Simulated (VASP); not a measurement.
Wanted: the native input for a VASP 6.6.1 run.

| Quantity | Value |
| --- | --- |
| Task | relaxation of cell and atoms |
| Functional | PBE |
| Potentials or basis | VASP PAW PBE potentials, release 64 (Si, C) |
| Cutoff | 600 eV |
| k mesh | 4 × 4 × 3 |
| Occupations | gaussian, width 0.2 eV |
| Spin | no spin polarisation |
| Dipole correction | no |
| Further INCAR settings | ALGO = Normal; EDIFF = 1e-07; IBRION = 2; EDIFFG = -0.08; NSW = 36; ISIF = 3 |

The structure of SiC5 lies in POSCAR:

```
SiC5
1.0
    4.2726740900      0.0000000000      0.0000000000
   -2.1363370500      3.7002443100      0.0000000000
    0.0000000000      0.0000000000      5.8239261300
Si C
1 5
Direct
    0.0000000000      0.0000000000      0.0000000000
    0.3333333300      0.6666666700      0.6078016000
    0.6666666700      0.3333333300      0.6078016000
    0.6666666700      0.3333333300      0.3921984000
    0.3333333300      0.6666666700      0.3921984000
    0.0000000000      0.0000000000      0.5000000000
```

The cell was generated, and may not be a known phase.

One way to write it, as run:

INCAR

```
PREC = Accurate ; ENCUT = 600
EDIFF = 1E-7 ; ISMEAR = 0
SIGMA = 0.2 ; LREAL = F
LASPH = T ; NELM = 120
ALGO = Normal ; ISIF = 3
LWAVE = F ; LCHARG = F
GGA = PE ; IBRION = 2
NSW = 36 ; EDIFFG = -0.08
GGA_COMPAT = F ; NELMIN = 4
```

KPOINTS

```
Automatic mesh
0
Gamma
  4 4 3
```

Potentials or basis: VASP PAW PBE potentials, release 64 (Si, C).

Command:

```bash
$ cat potpaw_PBE.64/Si/POTCAR potpaw_PBE.64/C/POTCAR > POTCAR
$ mpirun -np 1 vasp_std > vasp.out
```

It gave:

- Relaxed volume: 8.93 Å³/atom
- Relaxed cell: a = 3.922 Å, b = 3.922 Å, c = 4.021 Å, α = 90.00°, β = 90.00°, γ = 120.00°
- Space group after relaxing (to 0.1 Å): P6/mmm (No. 191)
- Energy gained by relaxing: 579.5 meV/atom
- Ionic steps: 29
- Pressure after relaxing: 0.0 GPa
- Largest force after relaxing: 0.011 eV/Å
- Band gap on the k mesh: zero (bands 12 and 13 overlap by 0.81 eV)

Caveat: the k points lie up to 0.52 Å⁻¹ apart in the final cell, too coarse for converged energies and pressures of a metal; the volume moved by over 15 % at a fixed basis, so the end points are rough.

Wall time 11 min on 1 thread of Intel Xeon 8481C (shared host), peak memory 0.25 GiB.
